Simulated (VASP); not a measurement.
A run of VASP 6.6.1 is set up as follows.

File POSCAR:

```
AgRuSe2
1.0
    0.0000000000      5.9159000000      0.0000000000
    5.9159000000      0.0000000000      0.0000000000
    2.9579500000      2.9579500000     -5.3723020000
Ag Ru Se
2 2 4
Direct
    0.0000000000      0.0000000000      0.0000000000
    0.7500000000      0.2500000000      0.5000000000
    0.5000000000      0.5000000000      0.0000000000
    0.2500000000      0.7500000000      0.5000000000
    0.3750000000      0.4133000000      0.7500000000
    0.5867000000      0.1250000000      0.2500000000
    0.8750000000      0.8367000000      0.7500000000
    0.1633000000      0.6250000000      0.2500000000
```

INCAR.step1

```
PREC = Accurate ; ENCUT = 400
EDIFF = 1E-5 ; ISMEAR = 1
SIGMA = 0.0682 ; LREAL = False
LASPH = True ; NELM = 120
ALGO = Normal ; ISIF = 2
LWAVE = True ; LCHARG = False
NBANDS = 47 ; GGA = PE
GGA_COMPAT = False
```

File INCAR.step2:

```
PREC = Accurate ; ENCUT = 400
EDIFF = 1E-6 ; ISMEAR = 1
SIGMA = 0.0682 ; LREAL = False
LASPH = True ; NELM = 120
ALGO = Normal ; ISIF = 2
LWAVE = False ; LCHARG = False
GGA = PE ; LHFCALC = True
HFSCREEN = 0.2079 ; PRECFOCK = Normal
NBANDS = 47 ; ISTART = 1
GGA_COMPAT = False
```

KPOINTS

```
regular mesh
0
Gamma
  2 2 2
```

Potentials or basis: VASP PAW PBE potentials, release 64 (Ag, Ru_pv, Se).

Launch:

```bash
$ cat potpaw_PBE.64/Ag/POTCAR potpaw_PBE.64/Ru_pv/POTCAR potpaw_PBE.64/Se/POTCAR > POTCAR
$ cp INCAR.step1 INCAR
$ mpirun -np 1 vasp_std > vasp.out
$ cp INCAR.step2 INCAR
$ mpirun -np 1 vasp_std > vasp.out
```

Q: Predict the band gap on the k mesh.

A: Zero (bands 37 and 38 overlap by 1.56 eV).

Q: Estimate the largest force.

A: 0.173 eV/Å.

Forces on the atoms (eV/Å):
```
Ag   0.000  0.000  0.000
Ag   0.000  0.000  0.000
Ru   0.000  0.000  0.000
Ru   0.000  0.000  0.000
Se   0.173  0.000  0.000
Se   0.000 -0.173  0.000
Se  -0.173  0.000  0.000
Se   0.000  0.173  0.000
```

Caveat: the k points lie up to 0.61 Å⁻¹ apart, too coarse for converged energies and pressures of a metal; the PAW data sets were made with another functional, which shifts forces and pressure a little.

Time and hardware: the HSE06 single point behind this (8 atoms in its input) took 29 min (wall time) on one MPI rank of AMD EPYC 7R43 (Zen 3). The host was shared with other jobs, which can slow a run.
